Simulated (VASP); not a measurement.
# Zn (P6_3/mmc) in VASP: a series of runs, part 2 of 2

VASP 6.6.1. Earlier steps stand in the parts before.

### 4 Relaxation of cell and atoms, LDA

This run uses another cell than the first one, of 15.13 Å³/atom.

Contents of INCAR:

```
SYSTEM = Zn
PREC     = Accurate       ! precision mode
ENCUT    = 600            ! plane-wave cutoff, eV
EDIFF    = 1E-6           ! SCF threshold, eV
ISMEAR   = 0              ! smearing method
SIGMA    = 0.05           ! smearing width, eV
LREAL    = .FALSE.        ! projectors in reciprocal space
LASPH    = .TRUE.         ! aspherical terms in the spheres
NELM     = 60             ! most SCF steps
ALGO     = Normal         ! electronic algorithm
ISIF     = 3              ! what is computed and relaxed
LWAVE    = .FALSE.        ! write WAVECAR
LCHARG   = .FALSE.        ! write CHGCAR
IBRION   = 2              ! ionic algorithm
NSW      = 80             ! ionic steps
EDIFFG   = -0.01          ! ionic threshold
```

Contents of KPOINTS:

```
regular mesh
0
G
  18 18 8
  0 0 0
```

Contents of POSCAR:

```
Zn
1.0
    2.6600000000      0.0000000000      0.0000000000
   -1.3300000000      2.3036275741      0.0000000000
    0.0000000000      0.0000000000      4.9369600000
Zn
2
Direct
    0.3333333333      0.6666666667      0.7500000000
    0.6666666667      0.3333333333      0.2500000000
```

Potentials or basis: VASP PAW LDA potentials, release 64 (Zn).

Command:

```sh
cat potpaw_LDA.64/Zn/POTCAR > POTCAR
mpirun -np 1 vasp_std > vasp.out
```

OUTCAR:

```text
SYSTEM = Zn
   PREC = Accurate
   ENCUT = 600
   EDIFF = 1E-6
   ISMEAR = 0
   LREAL = .FALSE.
   LASPH = .TRUE.
   NELM = 60
   ISIF = 3
   IBRION = 2
   NSW = 80
   EDIFFG = -0.01

 ion  position               nearest neighbor table
   1  0.333  0.667  0.750-   2 2.91   2 2.91   2 2.91   2 2.91   2 2.91   2 2.91
   2  0.667  0.333  0.250-   1 2.91   1 2.91   1 2.91   1 2.91   1 2.91   1 2.91

  LATTYP: Found a hexagonal cell.
 ALAT       =     2.6600000000
 C/A-ratio  =     1.8560000000

  Lattice vectors:

 A1 = (   2.6600000000,   0.0000000000,   0.0000000000)
 A2 = (  -1.3300000000,   2.3036275741,   0.0000000000)
 A3 = (   0.0000000000,   0.0000000000,   4.9369600000)

Analysis of symmetry for initial positions (statically):
=====================================================================
 Subroutine PRICEL returns:
 Original cell was already a primitive cell.

 Routine SETGRP: Setting up the symmetry group for a
 hexagonal supercell.

 Subroutine GETGRP returns: Found 24 space group operations
 (whereof 12 operations were pure point group operations)
 out of a pool of 24 trial point group operations.

The static configuration has the point symmetry D_3d.
 The point group associated with its full space group is D_6h.
[... 171 lines left out ...]
  -------------------------------------------------------------------------------------
  Total       -1.7474329     -1.7474329     -1.1243303      0.0000000     -0.0000000      0.0000000
  in kB      -92.5459862    -92.5459862    -59.5457795      0.0000000     -0.0000000      0.0000000
  external PRESSURE =     -81.5459173 kB  Pullay stress =       0.0000000 kB
[... 95 lines left out ...]
--------------------------------------- Ionic step        4  -------------------------------------------

 number of electron      23.9999979 magnetization

 Free energy of the ion-electron system (eV)
  ---------------------------------------------------
  ext. energy  EPLUGINS =         0.00000000
  ---------------------------------------------------
  free energy    TOTEN  =        -3.75641359 eV

  energy without entropy =       -3.75562917  energy(sigma->0) =       -3.75602138

 E-fermi :   3.8125     XC(G=0): -12.4472

 val. band max:        3.8040140060   @ k =   0.0000   0.0000   0.2500
 cond. band min:       3.8184784422   @ k =   0.3333   0.3333   0.0000
 fundamental gap:      0.0144644362
 Fermi energy:         3.8125448244

 k-point     1 :       0.0000    0.0000    0.0000
  band No.  band energies     occupation
      1      -7.6002      2.00000
      2      -5.5555      2.00000
      3      -4.6917      2.00000
      4      -4.3957      2.00000
      5      -4.3957      2.00000
      6      -4.3381      2.00000
[... 433 lines left out ...]
      3      -4.9453      2.00000
      4      -4.4064      2.00000
      5      -4.2307      2.00000
      6      -4.2249      2.00000
[... 8 lines left out ...]
     15       9.6273      0.00000
     16      10.8831      0.00000

 [... further k-points ...]

------------------------ aborting loop because EDIFF is reached ----------------------------------------

  FORCE on cell =-STRESS in cart. coord.  units (eV):
  Direction    XX          YY          ZZ          XY          YZ          ZX
  --------------------------------------------------------------------------------------
  -------------------------------------------------------------------------------------
  Total       -0.0082247     -0.0082247      0.0178117      0.0000000     -0.0000000      0.0000000
  in kB       -0.4807629     -0.4807629      1.0411581      0.0000000     -0.0000000      0.0000000
  external PRESSURE =       0.0265441 kB  Pullay stress =       0.0000000 kB
[... 17 lines left out ...]
  FREE ENERGIE OF THE ION-ELECTRON SYSTEM (eV)
  ---------------------------------------------------
  free  energy   TOTEN  =        -3.7564135851 eV

  energy  without entropy=       -3.7556291720  energy(sigma->0) =       -3.75602138

 reached required accuracy - stopping structural energy minimisation
```

OSZICAR:

```text
N       E                     dE             d eps       ncg     rms          rms(c)
DAV:   1     0.102501110402E+03    0.10250E+03   -0.13926E+04  5968   0.260E+03
DAV:   2    -0.808188736608E+00   -0.10331E+03   -0.10167E+03  6024   0.320E+02
[... 27 lines left out ...]
   3 F= -.37563641E+01 E0= -.37559753E+01  d E =-.838124E-01
       N       E                     dE             d eps       ncg     rms          rms(c)
DAV:   1    -0.375844760790E+01   -0.20840E-02   -0.22091E-02  5936   0.312E+00    0.318E-01
DAV:   2    -0.375666519862E+01    0.17824E-02   -0.67357E-03  5984   0.194E+00    0.104E-01
DAV:   3    -0.375648997765E+01    0.17522E-03   -0.10671E-04  7552   0.175E-01    0.572E-02
DAV:   4    -0.375641335052E+01    0.76627E-04   -0.15719E-05  8264   0.788E-02    0.270E-03
DAV:   5    -0.375641358513E+01   -0.23461E-06   -0.22849E-06  5232   0.155E-02
   4 F= -.37564136E+01 E0= -.37560214E+01  d E =-.838620E-01
```

CONTCAR:

```text
Zn
   1.00000000000000
     2.5623808088419060    0.0000000000000000    0.0000000000000000
    -1.2811904044209530    2.2190868746565244    0.0000000000000000
     0.0000000000000000   -0.0000000000000000    4.8203846912213271
  Zn
     2
Direct
     0.3333333332999970    0.6666666667000030    0.7500000000000000
     0.6666666667000030    0.3333333332999970    0.2500000000000000

  0.00000000E+00  0.00000000E+00  0.00000000E+00
  0.00000000E+00  0.00000000E+00  0.00000000E+00
```

Run time: 2 min. Hardware: 1 thread of Intel Xeon Platinum 8488C (Sapphire Rapids), shared host; peak memory 0.22 GiB.

Results:

```yaml
Free_energy: -3.7564 eV
Relaxed_volume: 13.70 Å³/atom
Relaxed_cell: a = 2.562 Å, b = 2.562 Å, c = 4.820 Å, α = 90.00°, β = 90.00°, γ = 120.00°
Space_group_after_relaxing_to_0.1_Å: P6_3/mmc (No. 194)
Energy_gained_by_relaxing: 41.9 meV/atom
Ionic_steps: 4
Pressure_after_relaxing: 0.0 GPa
Band_gap_on_the_k_mesh: zero (bands 12 and 13 overlap by 4.91 eV)
```

The path:
| step | energy change (eV) | largest force (eV/Å) | pressure (GPa) | volume (Å³) |
| --- | --- | --- | --- | --- |
| 1 | 0.0000 | 0.0000 | -8.15 | 30.25 |
| 2 | -0.0817 | 0.0000 | 1.27 | 27.00 |
| 3 | -0.0838 | 0.0000 | 0.22 | 27.34 |
| 4 | -0.0839 | 0.0000 | 0.00 | 27.41 |

Final structure:
```yaml
crystal:
  lattice:
    - [2.56238, 0.00000, 0.00000]
    - [-1.28119, 2.21909, 0.00000]
    - [0.00000, 0.00000, 4.82038]
  atoms:
    - { symbol: Zn, position: [0.33333, 0.66667, 0.75000] }
    - { symbol: Zn, position: [0.66667, 0.33333, 0.25000] }
```

### 5 Summary

| task | cell | k mesh | cutoff (eV) | gap on the mesh (eV) | pressure (GPa) |
| --- | --- | --- | --- | --- | --- |
| single point | a = 2.552, b = 2.552, c = 4.849 Å, angles 90.0, 90.0, 120.0°, 2 atoms | 18 × 18 × 8 | 520 | none | 0.7 |
| single point | a = 2.552, b = 2.552, c = 4.849 Å, angles 90.0, 90.0, 120.0°, 2 atoms | 18 × 18 × 10 | 520 | none | 0.7 |
| relaxation of cell and atoms | relaxed from a = 2.660, b = 2.660, c = 4.937 Å, angles 90.0, 90.0, 120.0°, 2 atoms | 18 × 18 × 8 | 600 | none | 0.0 |

Alike in all rows: level LDA; potentials or basis VASP PAW LDA potentials, release 64 (Zn); no spin polarisation; smearing gaussian 0.05 eV.

Absolute energies hang on the potentials; compare differences alone.

The gap in the log of VASP goes by the Fermi energy; the results here count the filled bands.